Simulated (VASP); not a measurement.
Input of a VASP 6.6.1 run:

File INCAR:

```
  ALGO = Normal
  EDIFF = 1E-6
  ENCUT = 500
  GGA = PS
  GGA_COMPAT = False
  ISIF = 2
  ISMEAR = 0
  LASPH = True
  LCHARG = False
  LREAL = False
  LWAVE = False
  NBANDS = 17
  NELM = 120
  PREC = Accurate
  SIGMA = 0.05
```

The input KPOINTS:

```
k-points
0
Gamma
  4 4 4
```

The input POSCAR:

```
SnSe
1.0
    0.0000000000      3.3056831523      3.3056831523
    3.3056831523      0.0000000000      3.3056831523
    3.3056831523      3.3056831523      0.0000000000
Sn Se
1 1
Direct
    0.0000000000      0.0000000000      0.0000000000
    0.2500000000      0.2500000000      0.2500000000
```

Potentials or basis: VASP PAW PBE potentials, release 64 (Sn_d, Se).

Run with:

```console
$ cat potpaw_PBE.64/Sn_d/POTCAR potpaw_PBE.64/Se/POTCAR > POTCAR
$ mpirun -np 1 vasp_std > vasp.out
```

Task: Estimate the band gap on the k mesh.

Result: Zero (bands 10 and 11 overlap by 0.25 eV).

Task: Predict the pressure.

Result: -0.1 GPa.

Caveat: the k points lie up to 0.41 Å⁻¹ apart; semilocal functionals underestimate gaps, and a narrow one can read as zero; the PAW data sets were made with another functional, which shifts forces and pressure a little; spin-orbit coupling is left out, which moves the levels of the heavy elements.

The PBEsol single point behind this (2 atoms in its input) took 15 s of wall time on one MPI rank of Intel Xeon 8481C. The host was shared, so the time is rough.
